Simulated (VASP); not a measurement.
Al2O3:

```
Al O
1.0
     3.05555    0.00000    0.00002
     0.00000    3.54048   -0.00009
     0.00006   -0.00018    9.07422
Al O
4 6
Direct
  0.24312 0.76219 0.87162
  0.24315 0.76222 0.30601
  0.74314 0.51091 0.58881
  0.74316 0.25940 0.08884
  0.74314 0.75009 0.40823
  0.74315 0.75923 0.08888
  0.24313 0.28567 0.58883
  0.74313 0.75008 0.76941
  0.24313 0.25846 0.94688
  0.24315 0.25846 0.23077
```

* Program: VASP 6.6.1
* Task: relaxation of cell and atoms
* Functional: PBE
* Dispersion: D3(BJ)
* Potentials or basis: VASP PAW PBE potentials, release 64 (Al, O)
* Cutoff: 600 eV
* k mesh: 8 × 6 × 4
* Occupations: gaussian, width 0.02 eV
* Spin: no spin polarisation

At the start: pressure -3.7 GPa; volume 9.82 Å³/atom.

**Question.** Where does the relaxation end?

**Answer.** Over 16 steps the energy falls by 2.6 meV/atom and the volume is 9.59 Å³/atom (-2.3 %); space group Pmm2 (No. 25, to 0.1 Å) before and after.

Step by step:
| step | energy change (eV) | largest force (eV/Å) | pressure (GPa) | volume (Å³) |
| --- | --- | --- | --- | --- |
| 1 | 0.0000 | 0.0208 | -3.68 | 98.17 |
| 2 | -0.0071 | 0.4234 | 3.16 | 94.99 |
| 3 | -0.0208 | 0.2373 | 0.00 | 96.40 |
| 4 | -0.0228 | 0.1067 | -0.01 | 96.18 |
| 5 | -0.0229 | 0.0911 | -0.01 | 96.21 |
| 6 | -0.0238 | 0.0978 | 0.00 | 96.13 |
| 7 | -0.0238 | 0.0966 | -0.01 | 96.13 |
| 8 | -0.0244 | 0.0582 | 0.00 | 96.09 |
| 9 | -0.0247 | 0.0510 | 0.00 | 96.04 |
| 10 | -0.0251 | 0.0319 | -0.01 | 96.00 |
| 11 | -0.0253 | 0.0458 | -0.01 | 95.97 |
| 12 | -0.0256 | 0.0387 | 0.02 | 95.93 |
| 13 | -0.0258 | 0.0701 | 0.07 | 95.88 |
| 14 | -0.0260 | 0.0347 | 0.00 | 95.88 |
| 15 | -0.0260 | 0.0231 | 0.01 | 95.88 |
| 16 | -0.0261 | 0.0093 | -0.01 | 95.89 |

Final structure:
```
CELL_PARAMETERS angstrom
3.03860 0.00002 0.00000
0.00002 3.52264 0.00000
0.00000 0.00004 8.95807
ATOMIC_POSITIONS crystal
Al 0.24314 0.76590 0.87126
Al 0.24314 0.76590 0.30641
Al 0.74315 0.50217 0.58884
Al 0.74313 0.26248 0.08883
O 0.74314 0.75052 0.40927
O 0.74315 0.76227 0.08881
O 0.24314 0.27387 0.58883
O 0.74314 0.75053 0.76839
O 0.24314 0.26153 0.94610
O 0.24314 0.26153 0.23156
```

Run time: the PBE+D3(BJ) cell relaxation behind this (10 atoms in its input) took 31 min of wall time on one MPI rank of Intel Xeon Platinum 8259CL (Skylake/Cascade Lake). The command was `mpirun -np 1 vasp_std > vasp.out`. The host was shared with other jobs.
